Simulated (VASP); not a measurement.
# SiGe (P-6m2) in VASP: single point with PBEsol

Aim: the single point of SiGe with PBEsol.

Everything below comes from runs of VASP 6.6.1. Logs are shortened: lines on timing, memory, paths and dates and some standing lists are left out, and cuts for length are marked.

### Step 1. The cell of the first run

The structure is hexagonal, space group P-6m2 (No. 187). Conventional cell: a = 3.905 Å, b = 3.905 Å, c = 6.450 Å, α = 90.00°, β = 90.00°, γ = 120.00°. Within 3.2 Å of Ge (site symmetry 3m) lie 3 Si at 2.40 Å and 1 Ge at 2.47 Å. Within 3.1 Å of Si (site symmetry 3m) lie 1 Si at 2.36 Å and 3 Ge at 2.40 Å.

### Step 2. Single point, PBEsol

The input, INCAR:

```
ALGO = Normal
EDIFF = 1E-6
ENCUT = 500
GGA = PS
GGA_COMPAT = False
ISIF = 2
ISMEAR = 0
LASPH = True
LCHARG = False
LREAL = False
LWAVE = False
NBANDS = 26
NELM = 120
PREC = Accurate
SIGMA = 0.02
```

The input, KPOINTS:

```
k-points
0
Gamma
  12 12 6
```

The input, POSCAR:

```
SiGe
1.0
    3.9050000000      0.0000000000      0.0000000000
   -1.9525000000      3.3818292018      0.0000000000
    0.0000000000      0.0000000000      6.4500000000
Ge Si
2 2
Direct
    0.3333333333      0.6666666667     -0.0041370945
    0.3333333333      0.6666666667      0.3781370945
    0.6666666667      0.3333333333      0.5036984659
    0.6666666667      0.3333333333      0.8703015341
```

Potentials or basis: VASP PAW PBE potentials, release 64 (Ge_d, Si).

Run with:

```bash
> cat potpaw_PBE.64/Ge_d/POTCAR potpaw_PBE.64/Si/POTCAR > POTCAR
> mpirun -np 1 vasp_std > vasp.out
```

OUTCAR:

```text
EDIFF = 1E-6
   ENCUT = 500
   GGA = PS
   ISIF = 2
   ISMEAR = 0
   LASPH = True
   LREAL = False
   NELM = 120
   PREC = Accurate

 ion  position               nearest neighbor table
   1  0.333  0.667  0.996-   4 2.40   4 2.40   4 2.40   2 2.47
   2  0.333  0.667  0.378-   3 2.40   3 2.40   3 2.40   1 2.47
   3  0.667  0.333  0.504-   4 2.36   2 2.40   2 2.40   2 2.40
   4  0.667  0.333  0.870-   3 2.36   1 2.40   1 2.40   1 2.40

  LATTYP: Found a hexagonal cell.
 ALAT       =     3.9050000000
 C/A-ratio  =     1.6517285531

  Lattice vectors:

 A1 = (   3.9050000000,   0.0000000000,   0.0000000000)
 A2 = (  -1.9525000000,   3.3818292018,   0.0000000000)
 A3 = (   0.0000000000,   0.0000000000,   6.4500000000)

Analysis of symmetry for initial positions (statically):
=====================================================================
 Subroutine PRICEL returns:
 Original cell was already a primitive cell.

 Routine SETGRP: Setting up the symmetry group for a
 hexagonal supercell.

 Subroutine GETGRP returns: Found 12 space group operations
 (whereof  6 operations were pure point group operations)
 out of a pool of 24 trial point group operations.

The static configuration has the point symmetry C_3v.
 The point group associated with its full space group is D_3h.

Analysis of symmetry for dynamics (positions and initial velocities):
=====================================================================
 Subroutine PRICEL returns:
 Original cell was already a primitive cell.

 Routine SETGRP: Setting up the symmetry group for a
 hexagonal supercell.

 Subroutine GETGRP returns: Found 12 space group operations
 (whereof  6 operations were pure point group operations)
 out of a pool of 24 trial point group operations.

The dynamic configuration has the point symmetry C_3v.
 The point group associated with its full space group is D_3h.

 Subroutine INISYM returns: Found 12 space group operations
 (whereof  6 operations are pure point group operations),
 and found     1 'primitive' translations

----------------------------------------------------------------------------------------

                                     Primitive cell

  volume of cell :      85.1790

  direct lattice vectors                    reciprocal lattice vectors
     3.905000000  0.000000000  0.000000000     0.256081946  0.147848981  0.000000000
    -1.952500000  3.381829202  0.000000000     0.000000000  0.295697961  0.000000000
     0.000000000  0.000000000  6.450000000     0.000000000  0.000000000  0.155038760

  length of vectors
     3.905000000  3.905000000  6.450000000     0.295697961  0.295697961  0.155038760

  position of ions in fractional coordinates (direct lattice)
     0.333333333  0.666666667  0.995862905
     0.333333333  0.666666667  0.378137094
     0.666666667  0.333333333  0.503698466
     0.666666667  0.333333333  0.870301534

  ion indices of the primitive-cell ions
   primitive index   ion index
                 1           1
                 2           2
                 3           3
                 4           4

----------------------------------------------------------------------------------------

 KPOINTS: k-points

Automatic generation of k-mesh.
 Grid dimensions read from file:
 generate k-points for:   12   12    6

 Generating k-lattice:

  Cartesian coordinates                     Fractional coordinates (reciprocal lattice)
     0.021340162  0.012320748  0.000000000     0.083333333 -0.000000000  0.000000000
     0.000000000  0.024641497  0.000000000     0.000000000  0.083333333  0.000000000
     0.000000000  0.000000000  0.025839793     0.000000000  0.000000000  0.166666667

  Length of vectors
     0.024641497  0.024641497  0.025839793

  Shift w.r.t. Gamma in fractional coordinates (k-lattice)
     0.000000000  0.000000000  0.000000000

 Subroutine IBZKPT returns following result:
 ===========================================

 Found     76 irreducible k-points:

 Following reciprocal coordinates:
            Coordinates               Weight
  0.000000  0.000000  0.000000      1.000000
  0.083333  0.000000  0.000000      6.000000
  0.166667  0.000000  0.000000      6.000000
  0.250000  0.000000  0.000000      6.000000
  0.333333 -0.000000  0.000000      6.000000
  0.416667 -0.000000  0.000000      6.000000
[... 16 lines left out ...]
  0.250000  0.000000  0.166667     12.000000
  0.333333 -0.000000  0.166667     12.000000
 [... further k-points ...]
   k-points           NKPTS =     76   k-points in BZ     NKDIM =     76   number of bands    NBANDS=     26
   number of dos      NEDOS =    301   number of ions     NIONS =      4
   total plane-waves  NPLWV =  37632
   dimension x,y,z NGX =    28 NGY =   28 NGZ =   48
   dimension x,y,z NGXF=    56 NGYF=   56 NGZF=   96
   ions per type =               2   2
   NGX,Y,Z   is equivalent  to a cutoff of  11.92, 11.92, 12.37 a.u.
   NGXF,Y,Z  is equivalent  to a cutoff of  23.84, 23.84, 24.74 a.u.
 SYSTEM =  unknown system
   PREC   = accura    normal or accurate (medium, high low for compatibility)
   ISTART =      0    job   : 0-new  1-cont  2-samecut
   ICHARG =      2    charge: 1-file 2-atom 10-const
   ISPIN  =      1    spin polarized calculation?
   LNONCOLLINEAR =      F non collinear calculations
   LSORBIT =      F    spin-orbit coupling
   LASPH  =      T    aspherical Exc in radial PAW
   ENCUT  =  500.0 eV  36.75 Ry    6.06 a.u.   7.12  7.12 11.76*2*pi/ulx,y,z
   NELM   =    120;   NELMIN=  2; NELMDL= -5     # of ELM steps
   EDIFF  = 0.1E-05   stopping-criterion for ELM
   LREAL  =      F    real-space projection
   EDIFFG = 0.1E-04   stopping-criterion for IOM
   NSW    =      0    number of steps for IOM
   IBRION =     -1    ionic relax: 0-MD 1-quasi-New 2-CG
   NFREE  =      0    steps in history (QN), initial steepest desc. (CG)
   ISIF   =      2    stress and relaxation
   ISYM   =      2    0-nonsym 1-usesym 2-fastsym
   POTIM  = 0.5000    time-step for ionic-motion
   TEBEG  =    0.0;   TEEND  =   0.0 temperature during run
   PSTRESS=    0.0 pullay stress
   NELECT =      36.0000    total number of electrons
   NUPDOWN=      -1.0000    fix difference up-down
   EMIN   =  10.00;   EMAX   =-10.00  energy-range for DOS
   EFERMI =   0.00;   METHOD = LEGACY
   ISMEAR =     0;   SIGMA  =   0.02  broadening in eV -4-tet -1-fermi 0-gaus
   EFERMI_NEDOS =   21; number of points for ismear=-14 and -15
   IALGO  =     38    algorithm
   IMIX   =      4    mixing-type and parameters
     AMIX     =   0.40;   BMIX     =  1.00
     AMIX_MAG =   1.60;   BMIX_MAG =  1.00
  volume/ion in A,a.u.               =      21.29       143.70
  Fermi-wavevector in a.u.,A,eV,Ry     =   1.228565  2.321651 20.536257  1.509372
  Thomas-Fermi vector in A             =   2.363486
   LORBIT       =      0    0 simple, 1 ext, 2 COOP (PROOUT), +10 PAW based schemes
   GGA     = PS    functional components
   LHFCALC =     F    Hartree Fock is set to
   AEXX    =    0.0000 exact exchange contribution
   IVDW    =     0    specifies the selected vdW correction
   LEPSILON=     F    determine dielectric tensor
   LRPA    =     F    only Hartree local field effects (RPA)
 non-spin polarized calculation
 Gauss-broadening in eV      SIGMA  =   0.02
  energy-cutoff  :      500.00
  volume of cell :       85.18
 maximum number of plane-waves:      2196
   NGX = 15   NGY = 15   NGZ = 23

 number of electron      36.0000006 magnetization

 Free energy of the ion-electron system (eV)
  ---------------------------------------------------
  ext. energy  EPLUGINS =         0.00000000
  ---------------------------------------------------
  free energy    TOTEN  =       -21.27517671 eV

  energy without entropy =      -21.27517671  energy(sigma->0) =      -21.27517671

 E-fermi :   5.6275     XC(G=0):  -9.8659

 val. band max:        5.5212844417   @ k =   0.0000   0.0000   0.0000
 cond. band min:       5.8025953616   @ k =   0.5000   0.0000   0.5000
 fundamental gap:      0.2813109199
 Fermi energy:         5.6274865740

 k-point     1 :       0.0000    0.0000    0.0000
  band No.  band energies     occupation
      1     -19.1636      2.00000
      2     -19.0754      2.00000
      3     -19.0754      2.00000
      4     -19.0302      2.00000
      5     -19.0302      2.00000
      6     -19.0262      2.00000
[... 18 lines left out ...]
     25       9.8139      0.00000
     26      11.9292      0.00000

 k-point     2 :       0.0833    0.0000    0.0000
  band No.  band energies     occupation
      1     -19.1632      2.00000
      2     -19.0757      2.00000
      3     -19.0754      2.00000
      4     -19.0303      2.00000
      5     -19.0296      2.00000
      6     -19.0263      2.00000
[... 18 lines left out ...]
     25      10.1278      0.00000
     26      11.3905      0.00000

 k-point     3 :       0.1667    0.0000    0.0000
  band No.  band energies     occupation
      1     -19.1624      2.00000
      2     -19.0767      2.00000
      3     -19.0755      2.00000
      4     -19.0306      2.00000
      5     -19.0279      2.00000
      6     -19.0267      2.00000
[... 18 lines left out ...]
     25      10.7012      0.00000
     26      10.9484      0.00000

 k-point     4 :       0.2500    0.0000    0.0000
  band No.  band energies     occupation
      1     -19.1612      2.00000
      2     -19.0780      2.00000
      3     -19.0756      2.00000
      4     -19.0309      2.00000
      5     -19.0272      2.00000
      6     -19.0255      2.00000
[... 18 lines left out ...]
     25      12.0805      0.00000
     26      12.1556      0.00000
[... 496 lines left out ...]
      1     -19.1618      2.00000
      2     -19.0764      2.00000
      3     -19.0752      2.00000
      4     -19.0305      2.00000
      5     -19.0279      2.00000
      6     -19.0268      2.00000
[... 18 lines left out ...]
     25      10.7359      0.00000
     26      11.0855      0.00000

 k-point    23 :       0.2500    0.0000    0.1667
  band No.  band energies     occupation
      1     -19.1606      2.00000
      2     -19.0778      2.00000
      3     -19.0753      2.00000
      4     -19.0309      2.00000
      5     -19.0273      2.00000
      6     -19.0255      2.00000
[... 18 lines left out ...]
     25      11.7299      0.00000
     26      11.8223      0.00000

 k-point    24 :       0.3333   -0.0000    0.1667
  band No.  band energies     occupation
      1     -19.1594      2.00000
      2     -19.0791      2.00000
      3     -19.0754      2.00000
      4     -19.0312      2.00000
      5     -19.0279      2.00000
      6     -19.0231      2.00000
[... 18 lines left out ...]
     25      12.4296      0.00000
     26      12.9772      0.00000

 [... further k-points ...]

------------------------ aborting loop because EDIFF is reached ----------------------------------------

  FORCE on cell =-STRESS in cart. coord.  units (eV):
  Direction    XX          YY          ZZ          XY          YZ          ZX
  --------------------------------------------------------------------------------------
  -------------------------------------------------------------------------------------
  Total       -0.1041093     -0.1041093     -0.1386453      0.0000000      0.0000000     -0.0000000
  in kB       -1.9582483     -1.9582483     -2.6078544      0.0000000      0.0000000     -0.0000000
  external PRESSURE =      -2.1747837 kB  Pullay stress =       0.0000000 kB

 VOLUME and BASIS-vectors are now :
 -----------------------------------------------------------------------------
  energy-cutoff  :      500.00
  volume of cell :       85.18
      direct lattice vectors                 reciprocal lattice vectors
     3.905000000  0.000000000  0.000000000     0.256081946  0.147848981  0.000000000
    -1.952500000  3.381829202  0.000000000     0.000000000  0.295697961  0.000000000
     0.000000000  0.000000000  6.450000000     0.000000000  0.000000000  0.155038760

 POSITION                                       TOTAL-FORCE (eV/Angst)
 -----------------------------------------------------------------------------------
     -0.00000      2.25455      6.42332        -0.000000      0.000000      0.000463
     -0.00000      2.25455      2.43898         0.000000      0.000000     -0.000463
      1.95250      1.12728      3.24886         0.000000     -0.000000     -0.010724
      1.95250      1.12728      5.61344         0.000000     -0.000000      0.010724
 -----------------------------------------------------------------------------------
    total drift:                                0.000006     -0.000003     -0.000035

  FREE ENERGIE OF THE ION-ELECTRON SYSTEM (eV)
  ---------------------------------------------------
  free  energy   TOTEN  =       -21.2751767085 eV

  energy  without entropy=      -21.2751767085  energy(sigma->0) =      -21.27517671
```

Wall time 1.8 min (1 thread of Intel Xeon 8481C, shared host); peak memory 0.27 GiB.

What came out:

- Free energy: -21.2752 eV
- Pressure: -0.2 GPa
- Largest force: 0.011 eV/Å
- Band gap on the k mesh: 0.28 eV (least direct gap 0.47 eV)

Forces on the atoms (eV/Å):
```
Ge   0.000  0.000  0.000
Ge   0.000  0.000  0.000
Si   0.000  0.000 -0.011
Si   0.000  0.000  0.011
```

Levels at points of the mesh, in eV from the valence-band top:
| k point | band 16 | band 17 | band 18 | band 19 | band 20 | band 21 |
| --- | --- | --- | --- | --- | --- | --- |
| (0.00, 0.00, 0.00) | -0.40 | 0.00 | 0.00 | 0.47 | 1.47 | 2.00 |
| (0.50, 0.00, 0.00) | -3.17 | -3.03 | -1.53 | 0.33 | 1.99 | 3.19 |
| (0.00, 0.00, 0.50) | -1.00 | -0.93 | -0.93 | 1.14 | 1.23 | 2.85 |
| (0.50, 0.00, 0.50) | -2.55 | -2.48 | -2.40 | 0.28 | 0.93 | 1.65 |

Caveat: semilocal functionals underestimate gaps, and a narrow one can read as zero; the PAW data sets were made with another functional, which shifts forces and pressure a little.
